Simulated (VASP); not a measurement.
# H24C7SO7 in VASP: further runs

The runs below take H24C7SO7 through single point, with PBE+D3(BJ).

Program: VASP 6.6.1. These are calculated values, not measurements. Logs are shortened: lines on timing, memory, paths and dates and some standing lists are left out, and cuts for length are marked.

### Step 1. The cell of the first run

The cell holds a disordered packing, 39 atoms: a = 8.575 Å, b = 8.575 Å, c = 8.575 Å, α = 90.00°, β = 90.00°, γ = 90.00°.

### Step 2. Single point, PBE+D3(BJ)

File INCAR:

```
  ALGO = Normal
  EDIFF = 1E-6
  ENCUT = 1000
  GGA = PE
  GGA_COMPAT = False
  ISIF = 2
  ISMEAR = -1
  IVDW = 12
  LASPH = True
  LCHARG = False
  LREAL = Auto
  LWAVE = False
  NBANDS = 75
  NELM = 120
  PREC = Accurate
  SIGMA = 0.05
```

File KPOINTS:

```
k-points
0
Gamma
  1 1 1
```

File POSCAR:

```
H24C7SO7
1.0
    8.5748860000      0.0000000000      0.0000000000
    0.0000000000      8.5748860000      0.0000000000
    0.0000000000      0.0000000000      8.5748860000
O C S H
7 7 1 24
Direct
    0.2649597907      1.0572268832      0.2450878064
    0.9434527759      0.6214776500      0.9588582286
    0.8438479532      0.4425131716      0.5463862727
    0.2982430320      0.6044161987      0.9466831396
    0.4657554631      0.4486357020      0.1914661023
    0.7315082673      0.5963811064      0.1867896553
    0.0665664826      0.3329723567      1.0877345775
    0.3306166403      0.9968529028      0.3468850781
    0.9415052282      0.7521499411      0.8567810697
    1.0045148122      0.4231543137      0.5181876470
    0.3663488937      0.7586806402      0.9337383611
    0.4403090607      0.4396909766      0.3567161126
    0.7715321230      0.7509137731      0.2350701805
    0.0024839980      0.2253207798      0.9831500967
    0.4077138751      0.9046884122      0.4801113391
    0.8251421652      0.7472869027      0.7972933984
    1.0467777647      0.5805441612      0.9702752900
    0.9419017349      0.8639065289      0.9172250220
    1.0369350683      0.7455609322      0.7721851929
    1.0639441737      0.4406239337      0.6272269975
    0.7847801125      0.4448688881      0.4501051093
    1.0166899012      0.3029078171      0.4702686426
    1.0540664914      0.4921114986      0.4214983150
    0.3891480307      0.7784243429      0.8075909114
    0.3474565143      0.5601707125      1.0458448077
    0.2897764472      0.8483144849      0.9798147754
    0.4861988836      0.7510770406      0.9835815893
    0.3111295007      0.4454753101      0.3839118094
    0.5696052402      0.4864904326      0.1673958114
    0.4853592223      0.3349199045      0.4157956152
    0.4977908744      0.5403453760      0.4014047534
    0.6668776704      0.8018882117      0.2838754941
    0.8048503502      0.5736052934      0.0961995296
    0.8702856225      0.7611879621      0.3196194095
    0.8107163174      0.8205590138      0.1352321185
   -0.1210744959      0.2426387943      0.9655988429
    0.1696465702      0.3502437234      1.0414948957
    0.0601057553      0.2340555898      0.8706588053
    0.0136211723      0.1046078047      1.0248882609
```

Potentials or basis: VASP PAW PBE potentials, release 64 (O_h, C_h, S, H_h).

The run is started by

```
$ cat potpaw_PBE.64/O_h/POTCAR potpaw_PBE.64/C_h/POTCAR potpaw_PBE.64/S/POTCAR potpaw_PBE.64/H_h/POTCAR > POTCAR
$ mpirun -np 1 vasp_gam > vasp.out
```

OUTCAR:

```text
EDIFF = 1E-6
   ENCUT = 1000
   GGA = PE
   ISIF = 2
   ISMEAR = -1
   IVDW = 12
   LASPH = True
   LREAL = Auto
   NELM = 120
   PREC = Accurate
 IVDW          = 12

 ion  position               nearest neighbor table
   1  0.265  0.057  0.245-   8 1.16
   2  0.943  0.621  0.959-  17 0.96   9 1.42
   3  0.844  0.443  0.546-  21 0.97  10 1.41
   4  0.298  0.604  0.947-  25 1.02  11 1.45
   5  0.466  0.449  0.191-  29 0.97  12 1.44
   6  0.732  0.596  0.187-  33 1.02  13 1.43
   7  0.067  0.333  0.088-  37 0.98  14 1.40
   8  0.331  0.997  0.347-   1 1.16  15 1.54
   9  0.942  0.752  0.857-  18 1.09  19 1.09  16 1.12   2 1.42
  10  0.005  0.423  0.518-  20 1.08  23 1.10  22 1.11   3 1.41
  11  0.366  0.759  0.934-  26 1.09  24 1.11  27 1.11   4 1.45
  12  0.440  0.440  0.357-  31 1.07  30 1.10  28 1.13   5 1.44
  13  0.772  0.751  0.235-  32 1.08  35 1.10  34 1.12   6 1.43
  14  0.002  0.225  0.983-  36 1.08  38 1.09  39 1.10   7 1.40
  15  0.408  0.905  0.480-   8 1.54
  16  0.825  0.747  0.797-   9 1.12
  17  0.047  0.581  0.970-   2 0.96
  18  0.942  0.864  0.917-   9 1.09
  19  0.037  0.746  0.772-   9 1.09
  20  0.064  0.441  0.627-  10 1.08
[... 17 lines left out ...]
  38  0.060  0.234  0.871-  14 1.09
  39  0.014  0.105  0.025-  14 1.10

  LATTYP: Found a simple cubic cell.
 ALAT       =     8.5748860000

  Lattice vectors:

 A1 = (   8.5748860000,   0.0000000000,   0.0000000000)
 A2 = (   0.0000000000,   8.5748860000,   0.0000000000)
 A3 = (   0.0000000000,   0.0000000000,   8.5748860000)

Analysis of symmetry for initial positions (statically):
=====================================================================
 Subroutine PRICEL returns:
 Original cell was already a primitive cell.

 Routine SETGRP: Setting up the symmetry group for a
 simple cubic supercell.

 Subroutine GETGRP returns: Found  1 space group operations
 (whereof  1 operations were pure point group operations)
 out of a pool of 48 trial point group operations.

The static configuration has the point symmetry C_1 .

Analysis of symmetry for dynamics (positions and initial velocities):
=====================================================================
 Subroutine PRICEL returns:
 Original cell was already a primitive cell.

 Routine SETGRP: Setting up the symmetry group for a
 simple cubic supercell.

 Subroutine GETGRP returns: Found  1 space group operations
 (whereof  1 operations were pure point group operations)
 out of a pool of 48 trial point group operations.

The dynamic configuration has the point symmetry C_1 .

 Subroutine INISYM returns: Found  1 space group operations
 (whereof  1 operations are pure point group operations),
 and found     1 'primitive' translations

----------------------------------------------------------------------------------------

                                     Primitive cell

  volume of cell :     630.5000

  direct lattice vectors                    reciprocal lattice vectors
     8.574886000  0.000000000  0.000000000     0.116619626  0.000000000  0.000000000
     0.000000000  8.574886000  0.000000000     0.000000000  0.116619626  0.000000000
     0.000000000  0.000000000  8.574886000     0.000000000  0.000000000  0.116619626

  length of vectors
     8.574886000  8.574886000  8.574886000     0.116619626  0.116619626  0.116619626

  position of ions in fractional coordinates (direct lattice)
     0.264959791  0.057226883  0.245087806
     0.943452776  0.621477650  0.958858229
     0.843847953  0.442513172  0.546386273
     0.298243032  0.604416199  0.946683140
     0.465755463  0.448635702  0.191466102
     0.731508267  0.596381106  0.186789655
[... 31 lines left out ...]
     0.060105755  0.234055590  0.870658805
     0.013621172  0.104607805  0.024888261

  ion indices of the primitive-cell ions
   primitive index   ion index
                 1           1
                 2           2
                 3           3
                 4           4
                 5           5
                 6           6
[... 31 lines left out ...]
                38          38
                39          39

----------------------------------------------------------------------------------------

 KPOINTS: k-points

Automatic generation of k-mesh.
 Grid dimensions read from file:
 generate k-points for:    1    1    1

 Generating k-lattice:

  Cartesian coordinates                     Fractional coordinates (reciprocal lattice)
     0.116619626  0.000000000  0.000000000     1.000000000  0.000000000  0.000000000
     0.000000000  0.116619626  0.000000000     0.000000000  1.000000000  0.000000000
     0.000000000  0.000000000  0.116619626     0.000000000  0.000000000  1.000000000

  Length of vectors
     0.116619626  0.116619626  0.116619626

  Shift w.r.t. Gamma in fractional coordinates (k-lattice)
     0.000000000  0.000000000  0.000000000

 Subroutine IBZKPT returns following result:
 ===========================================

 Found      1 irreducible k-points:

 Following reciprocal coordinates:
            Coordinates               Weight
  0.000000  0.000000  0.000000      1.000000
   k-points           NKPTS =      1   k-points in BZ     NKDIM =      1   number of bands    NBANDS=     75
   number of dos      NEDOS =    301   number of ions     NIONS =     39
   total plane-waves  NPLWV = 729000
   dimension x,y,z NGX =    90 NGY =   90 NGZ =   90
   dimension x,y,z NGXF=   180 NGYF=  180 NGZF=  180
   ions per type =               7   7   1  24
   NGX,Y,Z   is equivalent  to a cutoff of  17.45, 17.45, 17.45 a.u.
   NGXF,Y,Z  is equivalent  to a cutoff of  34.90, 34.90, 34.90 a.u.
 SYSTEM =  unknown system
   PREC   = accura    normal or accurate (medium, high low for compatibility)
   ISTART =      0    job   : 0-new  1-cont  2-samecut
   ICHARG =      2    charge: 1-file 2-atom 10-const
   ISPIN  =      1    spin polarized calculation?
   LNONCOLLINEAR =      F non collinear calculations
   LSORBIT =      F    spin-orbit coupling
   LASPH  =      T    aspherical Exc in radial PAW
   ENCUT  = 1000.0 eV  73.50 Ry    8.57 a.u.  22.11 22.11 22.11*2*pi/ulx,y,z
   NELM   =    120;   NELMIN=  2; NELMDL= -5     # of ELM steps
   EDIFF  = 0.1E-05   stopping-criterion for ELM
   LREAL  =      T    real-space projection
   EDIFFG = 0.1E-04   stopping-criterion for IOM
   NSW    =      0    number of steps for IOM
   IBRION =     -1    ionic relax: 0-MD 1-quasi-New 2-CG
   NFREE  =      0    steps in history (QN), initial steepest desc. (CG)
   ISIF   =      2    stress and relaxation
   ISYM   =      2    0-nonsym 1-usesym 2-fastsym
   POTIM  = 0.5000    time-step for ionic-motion
   TEBEG  =    0.0;   TEEND  =   0.0 temperature during run
   PSTRESS=    0.0 pullay stress
   NELECT =     100.0000    total number of electrons
   NUPDOWN=      -1.0000    fix difference up-down
   EMIN   =  10.00;   EMAX   =-10.00  energy-range for DOS
   EFERMI =   0.00;   METHOD = LEGACY
   ISMEAR =    -1;   SIGMA  =   0.05  broadening in eV -4-tet -1-fermi 0-gaus
   EFERMI_NEDOS =   21; number of points for ismear=-14 and -15
   IALGO  =     38    algorithm
   IMIX   =      4    mixing-type and parameters
     AMIX     =   0.40;   BMIX     =  1.00
     AMIX_MAG =   1.60;   BMIX_MAG =  1.00
  volume/ion in A,a.u.               =      16.17       109.10
  Fermi-wavevector in a.u.,A,eV,Ry     =   0.886162  1.674603 10.684426  0.785283
  Thomas-Fermi vector in A             =   2.007292
   LORBIT       =      0    0 simple, 1 ext, 2 COOP (PROOUT), +10 PAW based schemes
   GGA     = PE    functional components
   LHFCALC =     F    Hartree Fock is set to
   AEXX    =    0.0000 exact exchange contribution
   IVDW    =    12    specifies the selected vdW correction
   LEPSILON=     F    determine dielectric tensor
   LRPA    =     F    only Hartree local field effects (RPA)
 non-spin polarized calculation
  energy-cutoff  :     1000.00
  volume of cell :      630.50
 maximum number of plane-waves:     22573
 NGX is ok and might be reduce to    90
   NGX = 45   NGY = 45   NGZ = 45

 number of electron     100.0000002 magnetization

 Free energy of the ion-electron system (eV)
  ---------------------------------------------------
  ext. energy  EPLUGINS =         0.00000000
  ---------------------------------------------------
  free energy    TOTEN  =      -202.34605828 eV

  energy without entropy =     -202.34605828  energy(sigma->0) =     -202.34605828

 E-fermi :  -1.9998     XC(G=0):  -5.3671

 val. band max:       -3.2837955087   @ k =   0.0000   0.0000   0.0000
 cond. band min:       0.5149850322   @ k =   0.0000   0.0000   0.0000
 fundamental gap:      3.7987805408
 Fermi energy:        -1.9997774506

 k-point     1 :       0.0000    0.0000    0.0000
  band No.  band energies     occupation
      1     -26.0303      2.00000
      2     -23.2394      2.00000
      3     -23.0808      2.00000
      4     -22.8820      2.00000
      5     -22.6503      2.00000
      6     -22.5611      2.00000
[... 54 lines left out ...]
     61       3.5719      0.00000
     62       3.7499      0.00000
 [bands above 62 left out]

------------------------ aborting loop because EDIFF is reached ----------------------------------------

 Edisp (eV)   -1.15991

 E8    (eV) :    -0.2635

  FORCE on cell =-STRESS in cart. coord.  units (eV):
  Direction    XX          YY          ZZ          XY          YZ          ZX
  --------------------------------------------------------------------------------------
  -------------------------------------------------------------------------------------
  Total      -0.00840     2.72889     0.44186    -1.21629     1.17681     2.03347
  in kB      -0.02135     6.93445     1.12283    -3.09075     2.99041     5.16729
  external pressure =        2.68 kB  Pullay stress =        0.00 kB

 VOLUME and BASIS-vectors are now :
 -----------------------------------------------------------------------------
  energy-cutoff  :     1000.00
  volume of cell :      630.50
      direct lattice vectors                 reciprocal lattice vectors
     8.574886000  0.000000000  0.000000000     0.116619626  0.000000000  0.000000000
     0.000000000  8.574886000  0.000000000     0.000000000  0.116619626  0.000000000
     0.000000000  0.000000000  8.574886000     0.000000000  0.000000000  0.116619626

 POSITION                                       TOTAL-FORCE (eV/Angst)
 -----------------------------------------------------------------------------------
      2.27200      0.49071      2.10160        -0.209278      0.577997     -0.612394
      8.09000      5.32910      8.22210        -0.786687      0.179189      0.012848
      7.23590      3.79450      4.68520        -0.800653      0.779415      0.506715
      2.55740      5.18280      8.11770         0.458023     -0.135310      1.424578
      3.99380      3.84700      1.64180        -1.750940     -1.166244     -0.312344
      6.27260      5.11390      1.60170         1.295979     -0.258757     -0.713245
[... 31 lines left out ...]
      0.51540      2.00700      7.46580         0.027497     -0.103302     -0.531514
      0.11680      0.89700      0.21341         0.227653     -0.217572      0.120463
 -----------------------------------------------------------------------------------
    total drift:                               -0.011668      0.000076     -0.001206

  FREE ENERGIE OF THE ION-ELECTRON SYSTEM (eV)
  ---------------------------------------------------
  free  energy   TOTEN  =      -203.5059720760 eV

  energy  without entropy=     -203.5059720760  energy(sigma->0) =     -203.50597208
```

It took 3.1 min on 1 thread of Intel Xeon Platinum 8488C (Sapphire Rapids), shared host; peak memory 1.2 GiB.

What came out:

```
Free energy                : -203.5060 eV
Pressure                   : 0.3 GPa
Largest force              : 2.213 eV/Å
Band gap on the k mesh     : 3.80 eV
Dispersion energy per atom : -0.030 eV
```

Forces on the atoms (eV/Å):
```
O   -0.209  0.578 -0.612
O   -0.787  0.179  0.013
O   -0.801  0.779  0.507
O    0.458 -0.135  1.425
O   -1.751 -1.166 -0.312
O    1.296 -0.259 -0.713
O    0.951  0.654  0.012
C   -0.463 -0.155 -0.320
C   -1.170 -0.485 -0.551
C   -0.426 -1.404 -1.657
C    0.991 -1.358 -1.040
C   -0.901  0.033 -0.523
C    0.435  0.186 -0.102
C   -0.292 -0.989 -0.329
S    0.637 -0.433  0.939
H    0.745  0.016 -0.074
H    0.966 -0.150  0.130
H    0.373  0.317  0.388
H   -0.048  0.076 -0.118
H    0.475  0.032  0.453
H    0.252  0.031 -0.255
H    0.627  0.025  0.551
H   -0.151  0.617  0.281
H   -0.378  0.166  0.291
H   -0.576  0.151 -1.041
H    0.033  0.369  0.338
H   -0.561  0.570  0.273
H    0.985  0.047 -0.442
H    0.648  0.506  0.510
H    0.187 -0.164 -0.359
H    0.316  0.854  1.073
H   -0.253  0.329  0.294
H   -0.371  0.276  0.777
H   -0.462 -0.541 -0.041
H   -0.240  0.101 -0.145
H   -0.614  0.439 -0.021
H   -0.175  0.228  0.810
H    0.027 -0.103 -0.532
H    0.228 -0.218  0.120
```

Caveat: the k points lie up to 0.73 Å⁻¹ apart.

### Step 3. Single point, PBE+D3(BJ)

File INCAR:

```
ALGO = Normal ; EDIFF = 1E-6
ENCUT = 1000 ; GGA = PE
GGA_COMPAT = F ; ISIF = 2
ISMEAR = -1 ; IVDW = 12
LASPH = T ; LCHARG = F
LREAL = Auto ; LWAVE = F
NBANDS = 75 ; NELM = 120
PREC = Accurate ; SIGMA = 0.05
```

KPOINTS is that of step 2.

File POSCAR:

```
H24C7SO7
1.0
    8.5748860000      0.0000000000      0.0000000000
    0.0000000000      8.5748860000      0.0000000000
    0.0000000000      0.0000000000      8.5748860000
O C S H
7 7 1 24
Direct
    0.2788491882      1.0992449346      0.3062781243
    0.9216682298      0.6151218803      0.9684793477
    0.8393930835      0.4393294558      0.5139776785
    0.3273512907      0.6650350803      0.9573771593
    0.4689974887      0.4748284700      0.1868712890
    0.7657244656      0.6248946050      0.2260204975
    0.1095408149      0.3642847264      1.0575884041
    0.3270947276      0.9965147059      0.3801333336
    0.9717796831      0.7330942942      0.8559414084
    1.0090746396      0.4324955457      0.5154704098
    0.3774977300      0.8243025038      0.9865553898
    0.4411020741      0.4465015628      0.3439579255
    0.7726983193      0.7844302537      0.2813331862
    0.0467761321      0.2307435924      0.9803045778
    0.3948390684      0.8604429260      0.4800880152
    0.8791720380      0.7467038046      0.7752522891
    1.0202701237      0.5590278401      0.9885845713
    0.9991153235      0.8447459243      0.9130267155
    1.0786499086      0.6954144930      0.7951709212
    1.0630811885      0.5347009861      0.5724041113
    0.8182849311      0.4725310634      0.4077138751
    1.0522005774      0.3295437397      0.5824800470
    1.0530285767      0.4293584778      0.3995155154
    0.4550964293      0.8597665322      0.8912188454
    0.3506402301      0.6066786194      1.0551277300
    0.2763302043      0.9069158470      0.9825786605
    0.4377434289      0.8344017635      1.0965043734
    0.3161208207      0.4366588664      0.3613575737
    0.5762875448      0.5121700743      0.1808303924
    0.4940007366      0.3346166934      0.3885416086
    0.4871668265      0.5431209231      0.4189676691
    0.7351584616      0.7898064184      0.4047983845
    0.8174685938      0.6256992804      0.1226022130
    0.8968515733      0.8288973171      0.2766100914
    0.6950529721      0.8610843339      0.2134022540
   -0.0431142758      0.2742427130      0.9070557906
    0.1964807462      0.3219751260      1.1142772044
    0.1319084592      0.1690867960      0.9014813725
   -0.0070205015      0.1493314313      1.0629412449
```

Potentials or basis: VASP PAW PBE potentials, release 64 (O_h, C_h, S, H_h).

The run is started by

```
$ cat potpaw_PBE.64/O_h/POTCAR potpaw_PBE.64/C_h/POTCAR potpaw_PBE.64/S/POTCAR potpaw_PBE.64/H_h/POTCAR > POTCAR
$ mpirun -np 1 vasp_gam > vasp.out
```

It took 2.9 min on 1 thread of Intel Xeon 6975P-C (Granite Rapids), shared host; peak memory 1.2 GiB.

Results (log left out):

```yaml
Free_energy: -203.9307 eV
Pressure: -0.1 GPa
Largest_force: 1.757 eV/Å
Band_gap_on_the_k_mesh: 3.73 eV
Dispersion_energy_per_atom: -0.030 eV
```

Forces in eV/Å, atoms in the order of the input:
```
O   -0.389  0.608 -0.552
O    1.362  0.347 -0.846
O    1.114 -0.146  0.030
O    0.182  0.567  0.931
O   -0.046 -0.007 -0.919
O   -0.443  0.516  0.726
O    0.059 -0.445 -0.127
C    0.413 -0.643  0.575
C    0.545 -0.348  0.842
C   -0.504 -0.101  1.427
C   -0.920 -0.428 -1.050
C    0.456 -0.320  1.666
C    0.675 -0.220  0.196
C    0.456 -0.328 -0.285
S   -0.143  0.062  0.034
H   -0.918  0.270 -0.883
H   -0.507 -0.256  0.442
H   -0.126  0.013  0.117
H   -0.216 -0.076  0.120
H   -0.268  0.112  0.047
H   -0.414  0.279 -0.157
H   -0.401  0.224 -0.347
H    0.435 -0.247 -1.143
H    0.200  0.035  0.007
H    0.037  0.049 -0.703
H    0.312 -0.386  0.213
H    0.280  0.092  0.536
H   -0.418  0.074  0.138
H    0.383  0.305 -0.173
H   -0.122  0.563 -0.343
H   -0.271 -0.423 -0.204
H    0.075 -0.229 -0.336
H    0.310 -0.094 -0.258
H   -0.828 -0.216 -0.078
H    0.122  0.006 -0.048
H   -0.978  0.358 -0.764
H    0.610  0.340  0.421
H   -0.238  0.321  0.632
H    0.123 -0.229  0.114
```

Stress tensor (GPa, compression positive):
```
-0.25 -0.16  0.20
-0.16 -0.95 -0.19
 0.20 -0.19  0.78
```

Levels at points of the mesh, in eV from the valence-band top:
```
           k point  band 48  band 49  band 50  band 51  band 52  band 53
(0.00, 0.00, 0.00)    -0.45    -0.02     0.00     3.73     3.75     4.39
```

Caveat: the k points lie up to 0.73 Å⁻¹ apart; the atoms stand as in a frame of molecular dynamics.

[end of part 1 of 2]
